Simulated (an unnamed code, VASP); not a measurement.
## One calculation of LiH, two programs

```
CELL_PARAMETERS angstrom
0.00000 2.00299 2.00299
2.00299 0.00000 2.00299
2.00299 2.00299 0.00000
ATOMIC_POSITIONS crystal
Li 0.00000 0.00000 0.00000
H 0.50000 0.50000 0.50000
```

Alike in both runs: task single point; functional r2SCAN; k mesh 10 × 10 × 10; no spin polarisation.

|  | VASP | unnamed code |
| --- | --- | --- |
| version | VASP 6.6.1 | unnamed code |
| potentials or method | VASP PAW PBE potentials, release 64 (Li_sv, H) | plane waves, PAW |
| plane-wave cutoff (eV) | 520 | 500 |
| occupations | gaussian, width 0.01 eV | fixed |
| valence electrons in the cell | 4 | 4 |

|  | VASP | unnamed code | unnamed code less VASP |
| --- | --- | --- | --- |
| gap on the k mesh at the Fermi level (eV) | 3.58 | 3.63 | +0.048 |

VASP's potentials were made for PBE, not for r2SCAN.

Noted on VASP's run: the cutoff is under 1.25 times that of the potentials, so the pressure is a little rough.

Run times:

|  | VASP | unnamed code |
| --- | --- | --- |
| wall time | not given | 1.1 s |
| run on | 1 core | 2 threads |
| processor | Intel Xeon Platinum 8259CL (Skylake/Cascade Lake) | Arm Neoverse V1 |
| launch command | `mpirun -np 1 vasp_std > vasp.out` | `dft run input.yaml --threads 2 --pin off --max-ram 2211MiB --backend cpu --events-out ev --progress --plain --runs-dir out` |

Each run was timed once on a shared host, so it is rough. A time includes anything else that the run computed. The unnamed code was a development build. These times show the scale of the cost.
